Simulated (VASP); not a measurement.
# Ga2SiS (Pmmm) in VASP: a series of runs, part 2 of 2

VASP 6.6.1.

## 4. Single point, PBE

This run uses another cell than the first one, of 22.02 Å³/atom.

File INCAR:

```
PREC = Accurate ; ENCUT = 500
EDIFF = 1E-6 ; ISMEAR = 0
SIGMA = 0.15 ; LREAL = F
LASPH = T ; NELM = 120
ALGO = Normal ; ISIF = 2
LWAVE = F ; LCHARG = F
GGA = PE ; NBANDS = 26
GGA_COMPAT = F
```

File KPOINTS:

```
regular mesh
0
Gamma
  4 4 3
```

File POSCAR:

```
Ga2SiS
1.0
    3.4447748024      0.0000000000      0.0000000000
    0.0000000000      3.9221563698      0.0000000000
    0.0000000000      0.0000000000      6.5188604356
Ga Si S
2 1 1
Direct
    0.5000000000      0.0000000000      0.2638283211
    0.5000000000      0.0000000000      0.7361716789
    0.5000000000      0.5000000000      0.5000000000
    0.0000000000      0.0000000000      0.0000000000
```

Potentials or basis: VASP PAW PBE potentials, release 64 (Ga_d, Si, S).

On the command line:

```console
cat potpaw_PBE.64/Ga_d/POTCAR potpaw_PBE.64/Si/POTCAR potpaw_PBE.64/S/POTCAR > POTCAR
mpirun -np 1 vasp_std > vasp.out
```

OUTCAR:

```text
PREC = Accurate
   ENCUT = 500
   EDIFF = 1E-6
   ISMEAR = 0
   LREAL = F
   LASPH = T
   NELM = 120
   ISIF = 2
   GGA = PE

 ion  position               nearest neighbor table
   1  0.500  0.000  0.264-   4 2.43   4 2.43   3 2.49   3 2.49
   2  0.500  0.000  0.736-   4 2.43   4 2.43   3 2.49   3 2.49
   3  0.500  0.500  0.500-   1 2.49   2 2.49   1 2.49   2 2.49
   4  0.000  0.000  0.000-   1 2.43   2 2.43   1 2.43   2 2.43

  LATTYP: Found a simple orthorhombic cell.
 ALAT       =     3.4447748024
 B/A-ratio  =     1.1385813572
 C/A-ratio  =     1.8923908846

  Lattice vectors:

 A1 = (   3.4447748024,   0.0000000000,   0.0000000000)
 A2 = (   0.0000000000,   3.9221563698,   0.0000000000)
 A3 = (   0.0000000000,   0.0000000000,   6.5188604356)

Analysis of symmetry for initial positions (statically):
=====================================================================
 Subroutine PRICEL returns:
 Original cell was already a primitive cell.

 Routine SETGRP: Setting up the symmetry group for a
 simple orthorhombic supercell.

 Subroutine GETGRP returns: Found  8 space group operations
 (whereof  8 operations were pure point group operations)
 out of a pool of  8 trial point group operations.

The static configuration has the point symmetry D_2h.

Analysis of symmetry for dynamics (positions and initial velocities):
=====================================================================
 Subroutine PRICEL returns:
 Original cell was already a primitive cell.

 Routine SETGRP: Setting up the symmetry group for a
 simple orthorhombic supercell.

 Subroutine GETGRP returns: Found  8 space group operations
 (whereof  8 operations were pure point group operations)
 out of a pool of  8 trial point group operations.

The dynamic configuration has the point symmetry D_2h.

 Subroutine INISYM returns: Found  8 space group operations
 (whereof  8 operations are pure point group operations),
 and found     1 'primitive' translations

----------------------------------------------------------------------------------------

                                     Primitive cell

  volume of cell :      88.0760

  direct lattice vectors                    reciprocal lattice vectors
     3.444774802  0.000000000  0.000000000     0.290294738  0.000000000  0.000000000
     0.000000000  3.922156370  0.000000000     0.000000000  0.254961788  0.000000000
     0.000000000  0.000000000  6.518860436     0.000000000  0.000000000  0.153401045

  length of vectors
     3.444774802  3.922156370  6.518860436     0.290294738  0.254961788  0.153401045

  position of ions in fractional coordinates (direct lattice)
     0.500000000  0.000000000  0.263828321
     0.500000000  0.000000000  0.736171679
     0.500000000  0.500000000  0.500000000
     0.000000000  0.000000000  0.000000000

  ion indices of the primitive-cell ions
   primitive index   ion index
                 1           1
                 2           2
                 3           3
                 4           4

----------------------------------------------------------------------------------------

 KPOINTS: regular mesh

Automatic generation of k-mesh.
 Grid dimensions read from file:
 generate k-points for:    4    4    3

 Generating k-lattice:

  Cartesian coordinates                     Fractional coordinates (reciprocal lattice)
     0.072573685  0.000000000  0.000000000     0.250000000  0.000000000  0.000000000
     0.000000000  0.063740447  0.000000000     0.000000000  0.250000000  0.000000000
     0.000000000  0.000000000  0.051133682     0.000000000  0.000000000  0.333333333

  Length of vectors
     0.072573685  0.063740447  0.051133682

  Shift w.r.t. Gamma in fractional coordinates (k-lattice)
     0.000000000  0.000000000  0.000000000

 Subroutine IBZKPT returns following result:
 ===========================================

 Found     18 irreducible k-points:

 Following reciprocal coordinates:
            Coordinates               Weight
  0.000000  0.000000  0.000000      1.000000
  0.250000  0.000000  0.000000      2.000000
  0.500000  0.000000  0.000000      1.000000
  0.000000  0.250000  0.000000      2.000000
  0.250000  0.250000  0.000000      4.000000
  0.500000  0.250000  0.000000      2.000000
[... 10 lines left out ...]
  0.250000  0.500000  0.333333      4.000000
  0.500000  0.500000  0.333333      2.000000
   k-points           NKPTS =     18   k-points in BZ     NKDIM =     18   number of bands    NBANDS=     26
   number of dos      NEDOS =    301   number of ions     NIONS =      4
   total plane-waves  NPLWV =  40320
   dimension x,y,z NGX =    28 NGY =   30 NGZ =   48
   dimension x,y,z NGXF=    56 NGYF=   60 NGZF=   96
   ions per type =               2   1   1
   NGX,Y,Z   is equivalent  to a cutoff of  13.51, 12.72, 12.24 a.u.
   NGXF,Y,Z  is equivalent  to a cutoff of  27.03, 25.43, 24.48 a.u.
 SYSTEM =  unknown system
   PREC   = accura    normal or accurate (medium, high low for compatibility)
   ISTART =      0    job   : 0-new  1-cont  2-samecut
   ICHARG =      2    charge: 1-file 2-atom 10-const
   ISPIN  =      1    spin polarized calculation?
   LNONCOLLINEAR =      F non collinear calculations
   LSORBIT =      F    spin-orbit coupling
   LASPH  =      T    aspherical Exc in radial PAW
   ENCUT  =  500.0 eV  36.75 Ry    6.06 a.u.   6.28  7.15 11.89*2*pi/ulx,y,z
   NELM   =    120;   NELMIN=  2; NELMDL= -5     # of ELM steps
   EDIFF  = 0.1E-05   stopping-criterion for ELM
   LREAL  =      F    real-space projection
   EDIFFG = 0.1E-04   stopping-criterion for IOM
   NSW    =      0    number of steps for IOM
   IBRION =     -1    ionic relax: 0-MD 1-quasi-New 2-CG
   NFREE  =      0    steps in history (QN), initial steepest desc. (CG)
   ISIF   =      2    stress and relaxation
   ISYM   =      2    0-nonsym 1-usesym 2-fastsym
   POTIM  = 0.5000    time-step for ionic-motion
   TEBEG  =    0.0;   TEEND  =   0.0 temperature during run
   PSTRESS=    0.0 pullay stress
   NELECT =      36.0000    total number of electrons
   NUPDOWN=      -1.0000    fix difference up-down
   EMIN   =  10.00;   EMAX   =-10.00  energy-range for DOS
   EFERMI =   0.00;   METHOD = LEGACY
   ISMEAR =     0;   SIGMA  =   0.15  broadening in eV -4-tet -1-fermi 0-gaus
   EFERMI_NEDOS =   21; number of points for ismear=-14 and -15
   IALGO  =     38    algorithm
   IMIX   =      4    mixing-type and parameters
     AMIX     =   0.40;   BMIX     =  1.00
     AMIX_MAG =   1.60;   BMIX_MAG =  1.00
  volume/ion in A,a.u.               =      22.02       148.59
  Fermi-wavevector in a.u.,A,eV,Ry     =   1.214945  2.295913 20.083433  1.476091
  Thomas-Fermi vector in A             =   2.350348
   LORBIT       =      0    0 simple, 1 ext, 2 COOP (PROOUT), +10 PAW based schemes
   GGA     = PE    functional components
   LHFCALC =     F    Hartree Fock is set to
   AEXX    =    0.0000 exact exchange contribution
   IVDW    =     0    specifies the selected vdW correction
   LEPSILON=     F    determine dielectric tensor
   LRPA    =     F    only Hartree local field effects (RPA)
 non-spin polarized calculation
 Gauss-broadening in eV      SIGMA  =   0.15
  energy-cutoff  :      500.00
  volume of cell :       88.08
 maximum number of plane-waves:      2273
 NGX is ok and might be reduce to    28

 number of electron      35.9999974 magnetization

 Free energy of the ion-electron system (eV)
  ---------------------------------------------------
  ext. energy  EPLUGINS =         0.00000000
  ---------------------------------------------------
  free energy    TOTEN  =       -15.09353962 eV

  energy without entropy =      -15.08498398  energy(sigma->0) =      -15.08926180

 E-fermi :   4.2444     XC(G=0):  -9.5093

 val. band max:        4.1530319440   @ k =   0.5000   0.0000   0.3333
 cond. band min:       4.4569979255   @ k =   0.2500   0.2500   0.0000
 fundamental gap:      0.3039659816
 Fermi energy:         4.2444124448

 k-point     1 :       0.0000    0.0000    0.0000
  band No.  band energies     occupation
      1     -10.9406      2.00000
      2     -10.8323      2.00000
      3     -10.8004      2.00000
      4     -10.7907      2.00000
      5     -10.7685      2.00000
      6     -10.7267      2.00000
[... 511 lines left out ...]
     25      10.6318      0.00000
     26      12.1490      0.00000

------------------------ aborting loop because EDIFF is reached ----------------------------------------

  FORCE on cell =-STRESS in cart. coord.  units (eV):
  Direction    XX          YY          ZZ          XY          YZ          ZX
  --------------------------------------------------------------------------------------
  -------------------------------------------------------------------------------------
  Total        0.0636162      0.0456339      0.0647715      0.0000000      0.0000000      0.0000000
  in kB        1.1572327      0.8301196      1.1782497      0.0000000      0.0000000      0.0000000
  external PRESSURE =       1.0552007 kB  Pullay stress =       0.0000000 kB

 VOLUME and BASIS-vectors are now :
 -----------------------------------------------------------------------------
  energy-cutoff  :      500.00
  volume of cell :       88.08
      direct lattice vectors                 reciprocal lattice vectors
     3.444774802  0.000000000  0.000000000     0.290294738  0.000000000  0.000000000
     0.000000000  3.922156370  0.000000000     0.000000000  0.254961788  0.000000000
     0.000000000  0.000000000  6.518860436     0.000000000  0.000000000  0.153401045

 POSITION                                       TOTAL-FORCE (eV/Angst)
 -----------------------------------------------------------------------------------
      1.72239      0.00000      1.71986         0.000000      0.000000      0.018996
      1.72239      0.00000      4.79900         0.000000      0.000000     -0.018996
      1.72239      1.96108      3.25943         0.000000      0.000000      0.000000
      0.00000      0.00000      0.00000         0.000000      0.000000      0.000000
 -----------------------------------------------------------------------------------
    total drift:                                0.000000     -0.000000     -0.000000

  FREE ENERGIE OF THE ION-ELECTRON SYSTEM (eV)
  ---------------------------------------------------
  free  energy   TOTEN  =       -15.0935396182 eV

  energy  without entropy=      -15.0849839789  energy(sigma->0) =      -15.08926180
```

stdout:

```text
POSCAR found type information on POSCAR GaSiS
 POSCAR found :  3 types and       4 ions
 scaLAPACK will be used
 LDA part: xc-table for (Slater+PW92), standard interpolation
 POSCAR, INCAR and KPOINTS ok, starting setup
 FFT: planning ... GRIDC
 FFT: planning ... GRID_SOFT
 FFT: planning ... GRID
 WAVECAR not read
 entering main loop
```

Run time: 41 s. Hardware: 1 thread of Intel Xeon 8481C, shared host; peak memory 0.2 GiB.

Results:

- Free energy: -15.0935 eV
- Pressure: 0.1 GPa
- Largest force: 0.019 eV/Å
- Band gap on the k mesh: zero (bands 18 and 19 overlap by 2.32 eV)

Forces on the atoms (eV/Å):
```
Ga   0.000  0.000  0.019
Ga   0.000  0.000 -0.019
Si   0.000  0.000  0.000
S    0.000  0.000  0.000
```

Levels at points of the mesh, in eV from the Fermi level:
| k point | band 14 | band 15 | band 16 | band 17 | band 18 | band 19 | band 20 | band 21 | band 22 | band 23 |
| --- | --- | --- | --- | --- | --- | --- | --- | --- | --- | --- |
| (0.00, 0.00, 0.00) | -2.63 | -2.46 | -1.53 | -0.46 | -0.41 | 1.51 | 2.41 | 2.52 | 4.46 | 4.86 |
| (0.50, 0.00, 0.00) | -5.07 | -4.72 | -3.10 | -1.34 | -0.47 | 2.19 | 2.63 | 3.84 | 4.08 | 4.10 |
| (0.00, 0.50, 0.00) | -6.90 | -3.44 | -2.83 | -2.30 | 0.43 | 1.54 | 3.49 | 4.70 | 5.12 | 5.81 |
| (0.50, 0.50, 0.00) | -4.70 | -4.42 | -3.64 | -2.82 | -1.68 | -1.13 | -0.18 | 2.31 | 4.08 | 5.19 |

Caveat: the k points lie up to 0.46 Å⁻¹ apart, too coarse for converged energies and pressures of a metal.

## 5. Summary

```csv
task,cell,k mesh,gap on the mesh (eV),pressure (GPa),largest force (eV/Å)
relaxation of cell and atoms,"relaxed from a = 3.696, b = 4.336, c = 4.962 Å, 4 atoms, atomic positions A",4 × 3 × 3,none,0.0,0.04
single point,"a = 4.458, b = 5.368, c = 5.428 Å, 4 atoms, atomic positions B",4 × 3 × 3,none,-0.4,0.03
single point,"a = 3.445, b = 3.922, c = 6.519 Å, 4 atoms, atomic positions C",4 × 4 × 3,none,0.1,0.02
```

Alike in all rows: level PBE; potentials or basis VASP PAW PBE potentials, release 64 (Ga_d, Si, S); no spin polarisation; cutoff (eV) 500; smearing gaussian 0.15 eV.

Caveats: all runs use coarse meshes; the volume moved by over 15 % at a fixed basis, so the end points are rough (at least some runs); the relaxation stopped at a loose force limit of 0.08 eV/Å, so its end isn't a converged minimum (at least some runs).

Absolute energies hang on the potentials; compare differences alone.

The gap in the log of VASP goes by the Fermi energy; the results here count the filled bands.